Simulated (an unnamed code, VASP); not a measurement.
## Two plane-wave programs on NaF

File POSCAR:

```
NaF
1.0
    0.0000000000      2.3233012604      2.3233012604
    2.3233012604      0.0000000000      2.3233012604
    2.3233012604      2.3233012604      0.0000000000
Na F
1 1
Direct
    0.0000000000      0.0000000000      0.0000000000
    0.5000000000      0.5000000000      0.5000000000
```

The input INCAR.step1:

```
SYSTEM = NaF
PREC = Accurate ; ENCUT = 520
EDIFF = 1E-5 ; ISMEAR = 0
SIGMA = 0.05 ; LREAL = .FALSE.
LASPH = .TRUE. ; NELM = 120
ALGO = Normal ; ISIF = 2
LWAVE = .TRUE. ; NBANDS = 14
GGA = PE ; GGA_COMPAT = .FALSE.
```

File INCAR.step2:

```
SYSTEM = NaF
PREC = Accurate ; ENCUT = 520
EDIFF = 1E-6 ; ISMEAR = 0
SIGMA = 0.05 ; LREAL = .FALSE.
LASPH = .TRUE. ; NELM = 120
ALGO = Normal ; ISIF = 2
LWAVE = .FALSE. ; LCHARG = .TRUE.
GGA = PE ; LHFCALC = .TRUE.
AEXX = 0.25 ; PRECFOCK = Normal
LELF = .TRUE. ; LVHAR = .TRUE.
NBANDS = 14 ; ISTART = 1
GGA_COMPAT = .FALSE.
```

File KPOINTS:

```
Automatic mesh
0
G
  6 6 6
  0 0 0
```

Input for the unnamed code:

```yaml
crystal:
  lattice:
    - [0.0, 2.3233012604, 2.3233012604]
    - [2.3233012604, 0.0, 2.3233012604]
    - [2.3233012604, 2.3233012604, 0.0]
  atoms:
    - { symbol: Na, position: [0.0, 0.0, 0.0] }
    - { symbol: F, position: [0.5, 0.5, 0.5] }
basis:
  ecutwfc: 420
  ecutrho_ratio: 4
kpoints:
  mp_grid: { grid: [6, 6, 6] }
hamiltonian:
  xc: pbe0
scf:
  occupations: { method: gaussian, width: 0.05 }
  n_extra_bands: 9
output:
  forces: true
  stress: true
  eigenvalues: true
  populations: true
  dos: { projected: true, de: 0.02 }
  write_density: true
  write_potential: true
  elf: true
  volumetric_format: npy
```

Alike in both runs: task single point; functional PBE0; k mesh 6 × 6 × 6; occupations gaussian, width 0.05 eV; no spin polarisation.

|  | VASP | unnamed code |
| --- | --- | --- |
| version | VASP 6.6.1 | unnamed code |
| potentials or method | VASP PAW PBE potentials, release 64 (Na_pv, F) | scalar-relativistic, plane waves, PAW |
| plane-wave cutoff (eV) | 520 | 420 |
| valence electrons in the cell | 14 | 16 |

|  | VASP | unnamed code | unnamed code less VASP |
| --- | --- | --- | --- |
| gap on the k mesh at the Fermi level (eV) | 9.18 | 9.20 | +0.023 |
| least direct gap on the mesh (eV) | 9.18 | 9.20 | +0.023 |
| pressure (GPa) | -0.2 | -0.3 | -0.07 |

The functional is the same, so the differences come from potentials, cutoffs and numerics. VASP's potentials hold 14 valence electrons a cell and the unnamed code's 16, so a difference there can come from the potentials and not from the codes. The unnamed code's warnings: stress exchange threshold loose, stress scf threshold loose.

Run times:

- unnamed code: 3.5 s of wall time on 4 threads of an Arm Neoverse V2, started by `dft run input.yaml --threads 4 --pin off --max-ram 8192MiB --backend cpu --events-out ev --progress --plain --runs-dir out`.

Each time is that of a single run on a host shared with other jobs, which can slow it. A time includes anything else that the run computed. The unnamed code was a development build.
